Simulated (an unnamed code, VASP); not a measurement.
**Two plane-wave programs on Na4Bi**

File INCAR:

```
PREC = Accurate
ENCUT = 600
EDIFF = 1E-7
ISMEAR = -1
SIGMA = 0.15
LREAL = False
LASPH = True
NELM = 60
ALGO = Fast
ISIF = 3
LWAVE = False
LCHARG = False
GGA = PE
IBRION = 2
NSW = 80
EDIFFG = -0.001
```

The input KPOINTS:

```
Automatic mesh
0
Gamma
  8 8 8
```

POSCAR

```
Na4Bi
1.0
   -3.7075346283      3.7075346283      3.7075346283
    3.7075346283     -3.7075346283      3.7075346283
    3.7075346283      3.7075346283     -3.7075346283
Na Bi
4 1
Direct
    0.5000000000      0.5000000000      0.5000000000
    0.5000000000      0.0000000000      0.0000000000
    0.0000000000      0.0000000000      0.5000000000
    0.0000000000      0.5000000000      0.0000000000
    0.0000000000      0.0000000000      0.0000000000
```

Input for the unnamed code:

```yaml
crystal:
  lattice:
    - [-3.7075346283, 3.7075346283, 3.7075346283]
    - [3.7075346283, -3.7075346283, 3.7075346283]
    - [3.7075346283, 3.7075346283, -3.7075346283]
  atoms:
    - { symbol: Na, position: [0.5, 0.5, 0.5] }
    - { symbol: Na, position: [0.5, 0.0, 0.0] }
    - { symbol: Na, position: [0.0, 0.0, 0.5] }
    - { symbol: Na, position: [0.0, 0.5, 0.0] }
    - { symbol: Bi, position: [0.0, 0.0, 0.0] }
basis:
  ecutwfc: 420
kpoints:
  mp_grid: { grid: [8, 8, 8] }
hamiltonian:
  xc: pbe
scf:
  occupations: { method: fermi_dirac, width: 0.15 }
output:
  forces: true
  stress: true
  eigenvalues: true
relax:
  adjacent_minimum: "off"
  f_tol: 0.001
  max_steps: 60
  cell: { stress_tol: 0.01 }
```

Alike in both runs: task relaxation of cell and atoms; functional PBE; k mesh 8 × 8 × 8; occupations fermi-dirac, width 0.15 eV; no spin polarisation.

|  | VASP | unnamed code |
| --- | --- | --- |
| version | VASP 6.6.1 | unnamed code |
| potentials or method | VASP PAW PBE potentials, release 64 (Na_pv, Bi_d) | scalar-relativistic, plane waves, PAW |
| plane-wave cutoff (eV) | 600 | 420 |
| valence electrons in the cell | 43 | 51 |

```csv
,VASP,unnamed code,unnamed code less VASP
"gap on the k mesh at the Fermi level, each at its own relaxed structure (eV)",none,none,-
relaxed volume (Å³/atom),40.73,40.77,+0.045
relaxed length of the cell vector where the two differ most in proportion (Å),6.419,6.422,+0.0023
```

A gap of «none» marks a metal or a gap that the smearing closes. VASP's potentials hold 43 valence electrons a cell and the unnamed code's 51, so a difference there can come from the potentials and not from the codes.

Spin-orbit coupling is off throughout.

Cost of the runs:

- unnamed code: 8.9 s of wall time on 1 thread of an Intel Xeon 6975P-C (Granite Rapids), started by `dft run input.yaml --threads 1 --pin off --max-ram 2048MiB --backend cpu --events-out ev --progress --plain --runs-dir out`.

Each time is that of a single run on a shared host, so it is rough. The unnamed code's time covers its whole relaxation, of 2 steps. The unnamed code was a development build.
